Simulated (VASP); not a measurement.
# TiTe (Fm-3m) in VASP: single point with LDA+U

Aim: the single point of TiTe with LDA+U.

Everything below comes from runs of VASP 6.6.1. Logs are shortened: lines on timing, memory, paths and dates and some standing lists are left out, and cuts for length are marked.

### Step 1. The cell of the first run

The structure is cubic, space group Fm-3m (No. 225). The conventional cell has a = 6.100 Å, b = 6.100 Å, c = 6.100 Å, α = 90.00°, β = 90.00°, γ = 90.00°. Ti (site symmetry m-3m) has 6 Te at 3.05 Å within 4.0 Å. Te (site symmetry m-3m) has 6 Ti at 3.05 Å within 4.0 Å.

### Step 2. Single point, LDA+U, collinear spin

INCAR

```
SYSTEM = TiTe
  PREC = Accurate
  ENCUT = 500
  EDIFF = 1E-6
  ISMEAR = 0
  SIGMA = 0.05
  LREAL = .FALSE.
  LASPH = .TRUE.
  NELM = 200
  ALGO = Normal
  ISIF = 2
  LWAVE = .FALSE.
  LCHARG = .FALSE.
  ISPIN = 2
  MAGMOM = 1 0
  LORBIT = 11
  NUPDOWN = 1.0
  LMAXMIX = 4
  LDAU = .TRUE.
  LDAUTYPE = 2
  LDAUL = 2 -1
  LDAUU = 7 0
  LDAUJ = 0 0
  LDAUPRINT = 1
  NBANDS = 20
  GGA_COMPAT = .FALSE.
```

KPOINTS

```
Automatic mesh
0
G
  5 5 5
  0 0 0
```

POSCAR

```
TiTe
1.0
    0.0000000000      3.0500668100      3.0500668100
    3.0500668100      0.0000000000      3.0500668100
    3.0500668100      3.0500668100      0.0000000000
Ti Te
1 1
Direct
    0.5000000000      0.5000000000      0.5000000000
    0.0000000000      0.0000000000      0.0000000000
```

Potentials or basis: VASP PAW LDA potentials, release 64 (Ti_sv, Te).

Command:

```sh
$ cat potpaw_LDA.64/Ti_sv/POTCAR potpaw_LDA.64/Te/POTCAR > POTCAR
$ mpirun -np 1 vasp_std > vasp.out
```

OUTCAR:

```text
SYSTEM = TiTe
   PREC = Accurate
   ENCUT = 500
   EDIFF = 1E-6
   ISMEAR = 0
   LREAL = .FALSE.
   LASPH = .TRUE.
   NELM = 200
   ISIF = 2
   ISPIN = 2
   LORBIT = 11
   NUPDOWN = 1.0

 ion  position               nearest neighbor table
   1  0.500  0.500  0.500-   2 3.05   2 3.05   2 3.05   2 3.05   2 3.05   2 3.05
   2  0.000  0.000  0.000-   1 3.05   1 3.05   1 3.05   1 3.05   1 3.05   1 3.05

  LATTYP: Found a face centered cubic cell.
 ALAT       =     6.1001336200

  Lattice vectors:

 A1 = (   0.0000000000,   3.0500668100,   3.0500668100)
 A2 = (   3.0500668100,   0.0000000000,   3.0500668100)
 A3 = (   3.0500668100,   3.0500668100,   0.0000000000)

Analysis of symmetry for initial positions (statically):
=====================================================================
 Subroutine PRICEL returns:
 Original cell was already a primitive cell.

 Routine SETGRP: Setting up the symmetry group for a
 face centered cubic supercell.

 Subroutine GETGRP returns: Found 48 space group operations
 (whereof 48 operations were pure point group operations)
 out of a pool of 48 trial point group operations.

The static configuration has the point symmetry O_h .

Analysis of symmetry for dynamics (positions and initial velocities):
=====================================================================
 Subroutine PRICEL returns:
 Original cell was already a primitive cell.

 Routine SETGRP: Setting up the symmetry group for a
 face centered cubic supercell.

 Subroutine GETGRP returns: Found 48 space group operations
 (whereof 48 operations were pure point group operations)
 out of a pool of 48 trial point group operations.

The dynamic configuration has the point symmetry O_h .

Analysis of structural, dynamic, and magnetic symmetry:
=====================================================================
 Subroutine PRICEL returns:
 Original cell was already a primitive cell.

 Routine SETGRP: Setting up the symmetry group for a
 face centered cubic supercell.

 Subroutine GETGRP returns: Found 48 space group operations
 (whereof 48 operations were pure point group operations)
 out of a pool of 48 trial point group operations.

The overall configuration has the point symmetry O_h .

 Subroutine INISYM returns: Found 48 space group operations
 (whereof 48 operations are pure point group operations),
 and found     1 'primitive' translations

----------------------------------------------------------------------------------------

                                     Primitive cell

  volume of cell :      56.7490

  direct lattice vectors                    reciprocal lattice vectors
     0.000000000  3.050066810  3.050066810    -0.163930835  0.163930835  0.163930835
     3.050066810  0.000000000  3.050066810     0.163930835 -0.163930835  0.163930835
     3.050066810  3.050066810  0.000000000     0.163930835  0.163930835 -0.163930835

  length of vectors
     4.313445849  4.313445849  4.313445849     0.283936536  0.283936536  0.283936536

  position of ions in fractional coordinates (direct lattice)
     0.500000000  0.500000000  0.500000000
     0.000000000  0.000000000  0.000000000

  ion indices of the primitive-cell ions
   primitive index   ion index
                 1           1
                 2           2

----------------------------------------------------------------------------------------

 KPOINTS: Automatic mesh

Automatic generation of k-mesh.
 Grid dimensions read from file:
 generate k-points for:    5    5    5

 Generating k-lattice:

[... 55 lines left out ...]
   TEBEG  =    0.0;   TEEND  =   0.0 temperature during run
   PSTRESS=    0.0 pullay stress
   NELECT =      18.0000    total number of electrons
   NUPDOWN=       1.0000    fix difference up-down
   EMIN   =  10.00;   EMAX   =-10.00  energy-range for DOS
   EFERMI =   0.00;   METHOD = LEGACY
   ISMEAR =     0;   SIGMA  =   0.05  broadening in eV -4-tet -1-fermi 0-gaus
   EFERMI_NEDOS =   21; number of points for ismear=-14 and -15
   IALGO  =     38    algorithm
   IMIX   =      4    mixing-type and parameters
     AMIX     =   0.40;   BMIX     =  1.00
     AMIX_MAG =   1.60;   BMIX_MAG =  1.00
  volume/ion in A,a.u.               =      28.37       191.48
  Fermi-wavevector in a.u.,A,eV,Ry     =   1.116468  2.109819 16.959676  1.246501
  Thomas-Fermi vector in A             =   2.253082
   LORBIT       =     11    0 simple, 1 ext, 2 COOP (PROOUT), +10 PAW based schemes
 LDA+U is selected, type is set to LDAUTYPE =  2
   angular momentum for each species LDAUL =     2   -1
   U (eV)           for each species LDAUU =   7.0  0.0
   J (eV)           for each species LDAUJ =   0.0  0.0
   GGA     = CA    functional components
   LHFCALC =     F    Hartree Fock is set to
   AEXX    =    0.0000 exact exchange contribution
   IVDW    =     0    specifies the selected vdW correction
   LEPSILON=     F    determine dielectric tensor
   LRPA    =     F    only Hartree local field effects (RPA)
 spin polarized calculation
 Gauss-broadening in eV      SIGMA  =   0.05
  energy-cutoff  :      500.00
  volume of cell :       56.75
 maximum number of plane-waves:      1459
   NGX = 15   NGY = 15   NGZ = 15

atom =   1  type =  1  l = 2

 onsite density matrix

spin component  1

  0.4063  0.0000 -0.0000 -0.0000 -0.0000
  0.0000  0.4063  0.0000 -0.0000 -0.0000
 -0.0000  0.0000  0.0772  0.0000 -0.0000
 -0.0000 -0.0000  0.0000  0.4063 -0.0000
 -0.0000 -0.0000 -0.0000 -0.0000  0.0772

spin component  2

  0.0733 -0.0000  0.0000  0.0000  0.0000
 -0.0000  0.0733  0.0000  0.0000 -0.0000
  0.0000  0.0000  0.0627  0.0000  0.0000
  0.0000  0.0000  0.0000  0.0733 -0.0000
  0.0000 -0.0000  0.0000 -0.0000  0.0627

 occupancies and eigenvectors

  o =  0.0627  v =  0.0000  0.0000  0.0000  0.0000  0.0000  0.0000  0.0000 -0.9978 -0.0000  0.0660      0.0000  0.0000  0.0000  0.0000  0.0000  0.0000  0.0000  0.0000  0.0000  0.0000
  o =  0.0627  v =  0.0000  0.0000  0.0000  0.0000  0.0000  0.0000 -0.0000  0.0660  0.0000  0.9978      0.0000  0.0000  0.0000  0.0000  0.0000  0.0000  0.0000  0.0000  0.0000  0.0000
  o =  0.0733  v =  0.0000  0.0000  0.0000  0.0000  0.0000  0.0000  0.9991 -0.0000 -0.0414  0.0000      0.0000  0.0000  0.0000  0.0000  0.0000  0.0000  0.0000  0.0000  0.0000  0.0000
  o =  0.0733  v =  0.0000  0.0000  0.0000  0.0000  0.0000  0.0000  0.0414 -0.0000  0.9991 -0.0000      0.0000  0.0000  0.0000  0.0000  0.0000  0.0000  0.0000  0.0000  0.0000  0.0000
  o =  0.0733  v =  0.0000  0.0000  0.0000  0.0000  0.0000  1.0000  0.0000  0.0000  0.0000  0.0000      0.0000  0.0000  0.0000  0.0000  0.0000  0.0000  0.0000  0.0000  0.0000  0.0000
  o =  0.0772  v =  0.0000 -0.0000  0.1059  0.0000  0.9944  0.0000  0.0000  0.0000  0.0000  0.0000      0.0000  0.0000  0.0000  0.0000  0.0000  0.0000  0.0000  0.0000  0.0000  0.0000
  o =  0.0772  v =  0.0000 -0.0000  0.9944 -0.0000 -0.1059  0.0000  0.0000  0.0000  0.0000  0.0000      0.0000  0.0000  0.0000  0.0000  0.0000  0.0000  0.0000  0.0000  0.0000  0.0000
  o =  0.4063  v =  0.0000 -0.7477  0.0000  0.6641  0.0000  0.0000  0.0000  0.0000  0.0000  0.0000      0.0000  0.0000  0.0000  0.0000  0.0000  0.0000  0.0000  0.0000  0.0000  0.0000
  o =  0.4063  v =  0.0000 -0.6641 -0.0000 -0.7477  0.0000  0.0000  0.0000  0.0000  0.0000  0.0000      0.0000  0.0000  0.0000  0.0000  0.0000  0.0000  0.0000  0.0000  0.0000  0.0000
  o =  0.4063  v =  1.0000  0.0000  0.0000  0.0000  0.0000  0.0000  0.0000  0.0000  0.0000  0.0000      0.0000  0.0000  0.0000  0.0000  0.0000  0.0000  0.0000  0.0000  0.0000  0.0000

 number of electron      17.9999995 magnetization       0.9999999

 Free energy of the ion-electron system (eV)
  ---------------------------------------------------
  ext. energy  EPLUGINS =         0.00000000
  ---------------------------------------------------
  free energy    TOTEN  =        -7.67116084 eV

  energy without entropy =       -7.66227507  energy(sigma->0) =       -7.66671795

 E-fermi :   7.7152     XC(G=0):  -9.8124

 val. band max:        7.6977615741   @ k =   0.2000   0.0000   0.0000
 cond. band min:       6.0114015909   @ k =   0.4000   0.0000   0.0000
 fundamental gap:     -1.6863599832
 Fermi energy:         6.0036911057

 spin component 1

 k-point     1 :       0.0000    0.0000    0.0000
  band No.  band energies     occupation
      1     -52.4862      1.00000
      2     -29.0621      1.00000
      3     -29.0621      1.00000
      4     -29.0621      1.00000
      5      -5.8842      1.00000
      6       5.2119      1.00000
[... 206 lines left out ...]
      6       1.8170      1.00000
[... 12 lines left out ...]
     19      16.6821      0.00000
     20      18.7564      0.00000
 Fermi energy:         7.7152059261

 spin component 2

 k-point     1 :       0.0000    0.0000    0.0000
  band No.  band energies     occupation
      1     -51.5275      1.00000
      2     -28.1233      1.00000
      3     -28.1233      1.00000
      4     -28.1233      1.00000
      5      -5.9035      1.00000
      6       5.1824      1.00000
[... 219 lines left out ...]
     19      17.0313      0.00000
     20      18.9697      0.00000

------------------------ aborting loop because EDIFF is reached ----------------------------------------

  FORCE on cell =-STRESS in cart. coord.  units (eV):
  Direction    XX          YY          ZZ          XY          YZ          ZX
  --------------------------------------------------------------------------------------
  -------------------------------------------------------------------------------------
  Total       -3.4184036     -3.4184036     -3.4184036     -0.0000000      0.0000000      0.0000000
  in kB      -96.5107899    -96.5107899    -96.5107899     -0.0000000      0.0000000      0.0000000
  external PRESSURE =     -96.5107899 kB  Pullay stress =       0.0000000 kB

 VOLUME and BASIS-vectors are now :
 -----------------------------------------------------------------------------
  energy-cutoff  :      500.00
  volume of cell :       56.75
      direct lattice vectors                 reciprocal lattice vectors
     0.000000000  3.050066810  3.050066810    -0.163930835  0.163930835  0.163930835
     3.050066810  0.000000000  3.050066810     0.163930835 -0.163930835  0.163930835
     3.050066810  3.050066810  0.000000000     0.163930835  0.163930835 -0.163930835

 POSITION                                       TOTAL-FORCE (eV/Angst)
 -----------------------------------------------------------------------------------
      3.05007      3.05007      3.05007         0.000000     -0.000000     -0.000000
      0.00000      0.00000      0.00000        -0.000000      0.000000      0.000000
 -----------------------------------------------------------------------------------
    total drift:                                0.000000     -0.000000      0.000000

  FREE ENERGIE OF THE ION-ELECTRON SYSTEM (eV)
  ---------------------------------------------------
  free  energy   TOTEN  =        -7.6711608422 eV

  energy  without entropy=       -7.6622750662  energy(sigma->0) =       -7.66671795

 total charge

# of ion       s       p       d       tot
------------------------------------------
    1        2.154   6.030   1.705   9.889
    2        1.347   2.059   0.037   3.443
--------------------------------------------------
tot          3.501   8.089   1.743  13.332

 magnetization (x)

# of ion       s       p       d       tot
------------------------------------------
    1       -0.010   0.001   1.022   1.013
    2       -0.008  -0.055  -0.008  -0.071
--------------------------------------------------
tot         -0.018  -0.055   1.014   0.942
```

Wall time 28 s (1 thread of Intel Xeon (Emerald Rapids), shared host); peak memory 0.17 GiB.

What came out:

* Free energy: -7.6712 eV
* Pressure: -9.7 GPa
* Net moment: 1.00 μB per cell
* Site moments: Ti +1.01; Te -0.07 μB
* Valence electrons inside the program's atomic spheres: Ti 9.89; Te 3.44

Eigenvalues of the final occupation matrices:
| site | spin | trace | eigenvalues |
| --- | --- | --- | --- |
| site 1 d | 1 | 1.37 | 0.08 0.08 0.41 0.41 0.41 |
| site 1 d | 2 | 0.35 | 0.06 0.06 0.07 0.07 0.07 |

Caveat: the cell stands under tension; spin-orbit coupling is left out, which moves the levels of the heavy elements; the total moment is fixed, so each spin has its own Fermi level and the state may be an excited one; the U is typed as a test and isn't derived for this compound.
